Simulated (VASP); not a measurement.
# CdTe (F-43m) in VASP: single point with PBEsol

Aim: the single point of CdTe with PBEsol.

Program: VASP 6.6.1. These are calculated values, not measurements. Logs are shortened: lines on timing, memory, paths and dates and some standing lists are left out, and cuts for length are marked.

### 1 The cell of the first run

The structure is cubic, space group F-43m (No. 216). The conventional cell has a = 6.410 Å, b = 6.410 Å, c = 6.410 Å, α = 90.00°, β = 90.00°, γ = 90.00°. Within 3.7 Å of Cd (site symmetry -43m) lie 4 Te at 2.78 Å. Within 3.7 Å of Te (site symmetry -43m) lie 4 Cd at 2.78 Å.

### 2 Single point, PBEsol

The input, INCAR:

```
SYSTEM = CdTe
PREC = Accurate
ENCUT = 500
EDIFF = 1E-6
ISMEAR = 0
SIGMA = 0.01
LREAL = .FALSE.
LASPH = .TRUE.
NELM = 120
ALGO = Normal
ISIF = 2
LWAVE = .FALSE.
LCHARG = .FALSE.
GGA = PS
NBANDS = 16
GGA_COMPAT = .FALSE.
```

The input, KPOINTS:

```
Automatic mesh
0
G
  3 3 3
  0 0 0
```

The input, POSCAR:

```
CdTe
1.0
    0.0000000000      3.2050000000      3.2050000000
    3.2050000000      0.0000000000      3.2050000000
    3.2050000000      3.2050000000      0.0000000000
Cd Te
1 1
Direct
    0.0000000000      0.0000000000      0.0000000000
    0.7500000000      0.7500000000      0.7500000000
```

Potentials or basis: VASP PAW PBE potentials, release 64 (Cd, Te).

On the command line:

```bash
cat potpaw_PBE.64/Cd/POTCAR potpaw_PBE.64/Te/POTCAR > POTCAR
mpirun -np 1 vasp_std > vasp.out
```

OUTCAR:

```text
SYSTEM = CdTe
   PREC = Accurate
   ENCUT = 500
   EDIFF = 1E-6
   ISMEAR = 0
   LREAL = .FALSE.
   LASPH = .TRUE.
   NELM = 120
   ISIF = 2
   GGA = PS

 ion  position               nearest neighbor table
   1  0.000  0.000  0.000-   2 2.78   2 2.78   2 2.78   2 2.78
   2  0.750  0.750  0.750-   1 2.78   1 2.78   1 2.78   1 2.78

  LATTYP: Found a face centered cubic cell.
 ALAT       =     6.4100000000

  Lattice vectors:

 A1 = (   0.0000000000,   3.2050000000,   3.2050000000)
 A2 = (   3.2050000000,   0.0000000000,   3.2050000000)
 A3 = (   3.2050000000,   3.2050000000,   0.0000000000)

Analysis of symmetry for initial positions (statically):
=====================================================================
 Subroutine PRICEL returns:
 Original cell was already a primitive cell.

 Routine SETGRP: Setting up the symmetry group for a
 face centered cubic supercell.

 Subroutine GETGRP returns: Found 24 space group operations
 (whereof 24 operations were pure point group operations)
 out of a pool of 48 trial point group operations.

The static configuration has the point symmetry T_d .

Analysis of symmetry for dynamics (positions and initial velocities):
=====================================================================
 Subroutine PRICEL returns:
 Original cell was already a primitive cell.

 Routine SETGRP: Setting up the symmetry group for a
 face centered cubic supercell.

 Subroutine GETGRP returns: Found 24 space group operations
 (whereof 24 operations were pure point group operations)
 out of a pool of 48 trial point group operations.

The dynamic configuration has the point symmetry T_d .

 Subroutine INISYM returns: Found 24 space group operations
 (whereof 24 operations are pure point group operations),
 and found     1 'primitive' translations

----------------------------------------------------------------------------------------

                                     Primitive cell

  volume of cell :      65.8437

  direct lattice vectors                    reciprocal lattice vectors
     0.000000000  3.205000000  3.205000000    -0.156006240  0.156006240  0.156006240
     3.205000000  0.000000000  3.205000000     0.156006240 -0.156006240  0.156006240
     3.205000000  3.205000000  0.000000000     0.156006240  0.156006240 -0.156006240

  length of vectors
     4.532554467  4.532554467  4.532554467     0.270210734  0.270210734  0.270210734

  position of ions in fractional coordinates (direct lattice)
     0.000000000  0.000000000  0.000000000
     0.750000000  0.750000000  0.750000000

  ion indices of the primitive-cell ions
   primitive index   ion index
                 1           1
                 2           2

----------------------------------------------------------------------------------------

 KPOINTS: Automatic mesh

Automatic generation of k-mesh.
 Grid dimensions read from file:
 generate k-points for:    3    3    3

 Generating k-lattice:

  Cartesian coordinates                     Fractional coordinates (reciprocal lattice)
    -0.052002080  0.052002080  0.052002080     0.333333333  0.000000000  0.000000000
     0.052002080 -0.052002080  0.052002080     0.000000000  0.333333333  0.000000000
     0.052002080  0.052002080 -0.052002080     0.000000000  0.000000000  0.333333333

  Length of vectors
     0.090070245  0.090070245  0.090070245

  Shift w.r.t. Gamma in fractional coordinates (k-lattice)
     0.000000000  0.000000000  0.000000000

 Subroutine IBZKPT returns following result:
 ===========================================

 Found      4 irreducible k-points:

 Following reciprocal coordinates:
            Coordinates               Weight
  0.000000  0.000000  0.000000      1.000000
  0.333333  0.000000  0.000000      8.000000
  0.333333  0.333333  0.000000      6.000000
 -0.333333  0.333333  0.000000     12.000000
   k-points           NKPTS =      4   k-points in BZ     NKDIM =      4   number of bands    NBANDS=     16
   number of dos      NEDOS =    301   number of ions     NIONS =      2
   total plane-waves  NPLWV =  46656
   dimension x,y,z NGX =    36 NGY =   36 NGZ =   36
   dimension x,y,z NGXF=    72 NGYF=   72 NGZF=   72
   ions per type =               1   1
   NGX,Y,Z   is equivalent  to a cutoff of  13.20, 13.20, 13.20 a.u.
   NGXF,Y,Z  is equivalent  to a cutoff of  26.41, 26.41, 26.41 a.u.
 SYSTEM =  CdTe
   PREC   = accura    normal or accurate (medium, high low for compatibility)
   ISTART =      0    job   : 0-new  1-cont  2-samecut
   ICHARG =      2    charge: 1-file 2-atom 10-const
   ISPIN  =      1    spin polarized calculation?
   LNONCOLLINEAR =      F non collinear calculations
   LSORBIT =      F    spin-orbit coupling
   LASPH  =      T    aspherical Exc in radial PAW
   ENCUT  =  500.0 eV  36.75 Ry    6.06 a.u.   8.26  8.26  8.26*2*pi/ulx,y,z
   NELM   =    120;   NELMIN=  2; NELMDL= -5     # of ELM steps
   EDIFF  = 0.1E-05   stopping-criterion for ELM
   LREAL  =      F    real-space projection
   EDIFFG = 0.1E-04   stopping-criterion for IOM
   NSW    =      0    number of steps for IOM
   IBRION =     -1    ionic relax: 0-MD 1-quasi-New 2-CG
   NFREE  =      0    steps in history (QN), initial steepest desc. (CG)
   ISIF   =      2    stress and relaxation
   ISYM   =      2    0-nonsym 1-usesym 2-fastsym
   POTIM  = 0.5000    time-step for ionic-motion
   TEBEG  =    0.0;   TEEND  =   0.0 temperature during run
   PSTRESS=    0.0 pullay stress
   NELECT =      18.0000    total number of electrons
   NUPDOWN=      -1.0000    fix difference up-down
   EMIN   =  10.00;   EMAX   =-10.00  energy-range for DOS
   EFERMI =   0.00;   METHOD = LEGACY
   ISMEAR =     0;   SIGMA  =   0.01  broadening in eV -4-tet -1-fermi 0-gaus
   EFERMI_NEDOS =   21; number of points for ismear=-14 and -15
   IALGO  =     38    algorithm
   IMIX   =      4    mixing-type and parameters
     AMIX     =   0.40;   BMIX     =  1.00
     AMIX_MAG =   1.60;   BMIX_MAG =  1.00
  volume/ion in A,a.u.               =      32.92       222.17
  Fermi-wavevector in a.u.,A,eV,Ry     =   1.062497  2.007828 15.359610  1.128899
  Thomas-Fermi vector in A             =   2.197950
   LORBIT       =      0    0 simple, 1 ext, 2 COOP (PROOUT), +10 PAW based schemes
   GGA     = PS    functional components
   LHFCALC =     F    Hartree Fock is set to
   AEXX    =    0.0000 exact exchange contribution
   IVDW    =     0    specifies the selected vdW correction
   LEPSILON=     F    determine dielectric tensor
   LRPA    =     F    only Hartree local field effects (RPA)
 non-spin polarized calculation
 Gauss-broadening in eV      SIGMA  =   0.01
  energy-cutoff  :      500.00
  volume of cell :       65.84
 maximum number of plane-waves:      1687
 NGX is ok and might be reduce to    36

 number of electron      17.9999995 magnetization

 Free energy of the ion-electron system (eV)
  ---------------------------------------------------
  ext. energy  EPLUGINS =         0.00000000
  ---------------------------------------------------
  free energy    TOTEN  =        -5.19832416 eV

  energy without entropy =       -5.19832416  energy(sigma->0) =       -5.19832416

 E-fermi :   2.6705     XC(G=0):  -8.8849

 val. band max:        2.6049776465   @ k =   0.0000   0.0000   0.0000
 cond. band min:       3.3273838175   @ k =   0.0000   0.0000   0.0000
 fundamental gap:      0.7224061710
 Fermi energy:         2.6705151202

 k-point     1 :       0.0000    0.0000    0.0000
  band No.  band energies     occupation
      1      -8.7899      2.00000
      2      -5.8673      2.00000
      3      -5.8673      2.00000
      4      -5.8673      2.00000
      5      -5.5850      2.00000
      6      -5.5850      2.00000
[... 8 lines left out ...]
     15      11.9617      0.00000
     16      11.9617      0.00000

 k-point     2 :       0.3333    0.0000    0.0000
  band No.  band energies     occupation
      1      -8.4595      2.00000
      2      -5.8117      2.00000
      3      -5.8117      2.00000
      4      -5.5819      2.00000
      5      -5.5819      2.00000
      6      -5.4802      2.00000
[... 8 lines left out ...]
     15      11.4270      0.00000
     16      11.4270      0.00000

 k-point     3 :       0.3333    0.3333    0.0000
  band No.  band energies     occupation
      1      -8.3555      2.00000
      2      -5.7357      2.00000
      3      -5.7357      2.00000
      4      -5.6911      2.00000
      5      -5.5597      2.00000
      6      -5.3807      2.00000
[... 8 lines left out ...]
     15      12.8751      0.00000
     16      14.6018      0.00000

 k-point     4 :      -0.3333    0.3333    0.0000
  band No.  band energies     occupation
      1      -8.2539      2.00000
      2      -5.7585      2.00000
      3      -5.7336      2.00000
      4      -5.6160      2.00000
      5      -5.5802      2.00000
      6      -5.0247      2.00000
[... 8 lines left out ...]
     15      11.5574      0.00000
     16      14.7790      0.00000

------------------------ aborting loop because EDIFF is reached ----------------------------------------

  FORCE on cell =-STRESS in cart. coord.  units (eV):
  Direction    XX          YY          ZZ          XY          YZ          ZX
  --------------------------------------------------------------------------------------
  -------------------------------------------------------------------------------------
  Total        1.1614586      1.1614586      1.1614586      0.0000000      0.0000000      0.0000000
  in kB       28.2618264     28.2618264     28.2618264      0.0000000      0.0000000      0.0000000
  external PRESSURE =      28.2618264 kB  Pullay stress =       0.0000000 kB

 VOLUME and BASIS-vectors are now :
 -----------------------------------------------------------------------------
  energy-cutoff  :      500.00
  volume of cell :       65.84
      direct lattice vectors                 reciprocal lattice vectors
     0.000000000  3.205000000  3.205000000    -0.156006240  0.156006240  0.156006240
     3.205000000  0.000000000  3.205000000     0.156006240 -0.156006240  0.156006240
     3.205000000  3.205000000  0.000000000     0.156006240  0.156006240 -0.156006240

 POSITION                                       TOTAL-FORCE (eV/Angst)
 -----------------------------------------------------------------------------------
      0.00000      0.00000      0.00000        -0.000000     -0.000000     -0.000000
      4.80750      4.80750      4.80750         0.000000      0.000000      0.000000
 -----------------------------------------------------------------------------------
    total drift:                               -0.000000     -0.000000     -0.000000

  FREE ENERGIE OF THE ION-ELECTRON SYSTEM (eV)
  ---------------------------------------------------
  free  energy   TOTEN  =        -5.1983241565 eV

  energy  without entropy=       -5.1983241565  energy(sigma->0) =       -5.19832416
```

Wall time 14 s (1 thread of Intel Xeon 8259CL, shared host); peak memory 0.2 GiB.

Results:

* Free energy: -5.1983 eV
* Pressure: 2.8 GPa
* Band gap on the k mesh: 0.72 eV

Caveat: the k points lie up to 0.57 Å⁻¹ apart; semilocal functionals underestimate gaps, and a narrow one can read as zero; the PAW data sets were made with another functional, which shifts forces and pressure a little; spin-orbit coupling is left out, which moves the levels of the heavy elements.
